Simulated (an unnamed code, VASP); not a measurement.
## One calculation of Ga, two programs

Contents of INCAR:

```
PREC = Accurate
ENCUT = 400
EDIFF = 1E-8
ISMEAR = -1
SIGMA = 0.03
LREAL = False
LASPH = True
NELM = 120
ALGO = Normal
ISIF = 2
LWAVE = False
LCHARG = False
GGA = PS
LEFG = True
NBANDS = 20
GGA_COMPAT = False
```

File KPOINTS:

```
regular mesh
0
Gamma
  14 14 11
```

Contents of POSCAR:

```
Ga
1.0
    1.3830000000     -4.0265000000      0.0000000000
    1.3830000000      4.0265000000      0.0000000000
   -0.1174500000      0.0000000000      3.3632293000
Ga
2
Direct
    0.8690000000      0.1310000000      0.2500000000
    0.1310000000      0.8690000000      0.7500000000
```

Input for the unnamed code:

```yaml
crystal:
  lattice:
    - [1.383, -4.0265, 0.0]
    - [1.383, 4.0265, 0.0]
    - [-0.11745, 0.0, 3.3632293]
  atoms:
    - { symbol: Ga, position: [0.869, 0.131, 0.25] }
    - { symbol: Ga, position: [0.131, 0.869, 0.75] }
kpoints:
  mp_grid: { grid: [14, 14, 11] }
scf:
  occupations: { method: fermi_dirac, width: 0.03 }
hamiltonian:
  xc: pbesol
  pseudopotentials: { kind: paw }
output:
  forces: true
  stress: true
  eigenvalues: true
  efg: { contact_densities: true }
```

Change from the starting cell: zz strain of +1 %, PAW files.

Alike in both runs: task electric field gradients; functional PBEsol; k mesh 14 × 14 × 11; occupations fermi-dirac, width 0.03 eV; no spin polarisation.

```csv
,VASP,unnamed code
version,VASP 6.6.1,unnamed code
potentials or method,"VASP PAW PBE potentials, release 64 (Ga_d)","PAW with the unnamed code's default frozen-core files, scalar-relativistic"
plane-wave cutoff (eV),400,420
valence electrons in the cell,26,26
```

The unnamed code gave:

| Item | Value |
| --- | --- |
| rms of the force components (eV/Å) | 0.097 |
| size of Vzz on the site where it differs most (V/Å²) | 26.6 |

Question: Which values does VASP return?

Answer: rms of the force components (eV/Å): 0.097; size of Vzz on the site where it differs most (V/Å²): 25.2.

VASP's potentials were made for PBE, not for PBEsol. Atom by atom the forces differ by 0.000 eV/Å (rms over components). With one functional, cell and mesh, what is left measures potentials, basis and numerics.

Run times:

- unnamed code: 19 s of wall time on 1 thread of an Arm Neoverse V2, started by `dft run input.yaml --threads 1 --pin off --max-ram 3072MiB --backend cpu --events-out ev --progress --plain --runs-dir out`.

Each time is that of a single run on a shared host, so it is rough. A run may also have computed things that aren't shown. The unnamed code was a development build.
